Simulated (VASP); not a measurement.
## Re: electric field gradients with PBEsol

Crystal: Re.

```xyz
3
Lattice="1.3562 0.7830 6.6986 -1.3562 0.7830 6.6986 0.0000 -1.5661 6.6986" Properties=species:S:1:pos:R:3 pbc="T T T"
Re    0.0000    0.0000    0.0000
Re    0.0000    0.0000    4.4648
Re    0.0000    0.0000   15.6311
```

This cell differs from its parent crystal: equal xx and yy strain of -2 %.

```
Program                : VASP 6.6.1
Task                   : electric field gradients
Functional             : PBEsol
Potentials or basis    : VASP PAW PBE potentials, release 64 (Re)
Cutoff                 : 520 eV
k mesh                 : 15 × 15 × 15
Occupations            : fermi-dirac, width 0.05 eV
Spin                   : no spin polarisation
Dipole correction      : no
Further INCAR settings : ALGO = Normal; EDIFF = 1e-08; NBANDS = 18
```

- Pressure: 9.9 GPa
- Largest force: 0.095 eV/Å
- Band gap on the k mesh: zero (an odd number of electrons rules out a gap without spin polarisation)
- Largest electric field gradient by atom: Re -39.2, +3.3 (each value once) V/Å²

Forces on the atoms (eV/Å):
```
Re   0.000  0.000  0.000
Re   0.000  0.000 -0.095
Re   0.000  0.000  0.095
```

Stress tensor (GPa, compression positive):
```
13.54  0.00  0.00
 0.00 13.54  0.00
 0.00  0.00  2.72
```

Levels at points of the mesh, in eV from the Fermi level:
| k point | band 7 | band 8 | band 9 | band 10 | band 11 | band 12 | band 13 | band 14 |
| --- | --- | --- | --- | --- | --- | --- | --- | --- |
| (0.00, 0.00, 0.00) | -1.99 | -1.93 | -1.62 | -1.62 | -1.20 | -1.20 | 0.68 | 0.68 |

Electric field gradients, principal values (V/Å²):
```tsv
atom	least	middle	greatest (by size)
1 Re	19.598	19.598	-39.196
2 Re	-1.669	-1.669	3.337
3 Re	-1.669	-1.669	3.337
```

Wall time 17 min on 1 thread of Intel(R) Xeon(R) 6975P-C (Granite Rapids), on a shared host, peak memory 0.54 GiB.

Caveat: the cell differs from its parent crystal (equal xx and yy strain of -2 %); the stress differs along the axes, from 3 to 14 GPa; without QUAD_EFG the Cq values of the log hold for a quadrupole moment of 1 mb, not for the nuclei; the PAW data sets were made with another functional, which shifts forces and pressure a little; spin-orbit coupling is left out, which moves the levels of the heavy elements.
